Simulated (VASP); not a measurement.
# SiH6O: single point with PBEsol

The system is SiH6O.

```xyz
24
Lattice="6.9062 0.0000 0.0000 0.0000 6.9062 0.0000 0.0000 0.0000 6.9062" Properties=species:S:1:pos:R:3 pbc="T T T"
Si    4.6797    5.5546   -0.2672
Si    1.7679    7.2975    6.4479
Si    3.1944    1.2645    2.4471
H     3.7797    5.7059    1.1500
H     5.9698    5.4414    0.4585
H     4.3796    4.3354   -1.0155
H     4.3068    6.8230   -1.0327
H     0.5630    8.2066    6.8150
H     1.8172    6.0108    7.2437
H     1.4485    6.5221    5.1432
H     2.9807    7.9723    6.2576
H     2.2936    0.1466    2.4456
H     2.9036    1.9764    3.5523
H     4.5311    1.0698    1.8960
H     2.6838    2.2879    1.2894
H     7.2120    5.3182    3.3787
H     5.8475    4.5993    3.4931
H     5.6734    0.8937    5.0574
H     6.0390    0.1702    3.7694
H     0.8884    2.5281    2.1494
H    -0.2611    1.8120    2.8571
O     6.3903    5.3118    3.8282
O     5.6519    1.0448    4.0744
O     0.0002    2.3163    1.9950
```

```yaml
Program: VASP 6.6.1
Task: single point
Functional: PBEsol
Potentials_or_basis: VASP PAW PBE potentials, release 64 (Si, H, O)
Cutoff: 520 eV
k_mesh: 1 × 1 × 1
Occupations: fermi-dirac, width 0.02 eV
Spin: no spin polarisation
Dipole_correction: no
Further_INCAR_settings: ALGO = Normal; EDIFF = 1e-06; NBANDS = 42
```

```yaml
Pressure: 1.3 GPa
Largest_force: 4.050 eV/Å
```

Forces in eV/Å, atoms in the order of the input:
```
Si  -1.131  0.630  2.554
Si  -3.113 -1.521 -0.617
Si   0.332  0.603 -3.991
H    0.890 -0.412 -1.861
H    0.612  0.159 -0.390
H   -0.188 -0.395 -0.302
H    0.570 -0.627  0.208
H    0.706 -0.523 -0.228
H    0.044  0.557  0.282
H    0.195  0.654  0.134
H    1.446  1.105 -0.138
H   -0.581 -1.118 -0.081
H   -0.250  1.826  3.110
H    0.397 -0.378  0.117
H    0.144 -0.865  1.028
H    1.798 -0.336 -1.046
H   -0.279 -0.751 -0.588
H    0.069  0.415 -0.547
H   -0.563  0.016  0.181
H    2.827  0.757  0.124
H   -0.039  0.971 -1.148
O   -1.347  1.064  1.466
O    0.488 -0.645  0.504
O   -3.030 -1.187  1.230
```

Stress tensor (GPa, compression positive):
```
 3.62  1.11  0.42
 1.11  1.12  2.01
 0.42  2.01 -0.78
```

Levels at points of the mesh, in eV from the Fermi level:
| k point | band 21 | band 22 | band 23 | band 24 | band 25 | band 26 | band 27 | band 28 |
| --- | --- | --- | --- | --- | --- | --- | --- | --- |
| (0.00, 0.00, 0.00) | -1.46 | -1.17 | -0.70 | -0.53 | 3.92 | 4.92 | 5.17 | 5.48 |

Run time: 46 s on 1 thread of Intel Xeon 8481C, with other jobs on the host, peak memory 0.4 GiB.

Caveat: the k points lie up to 0.91 Å⁻¹ apart, too coarse for converged energies, forces and pressures; the PAW data sets were made with another functional, which shifts forces and pressure a little.
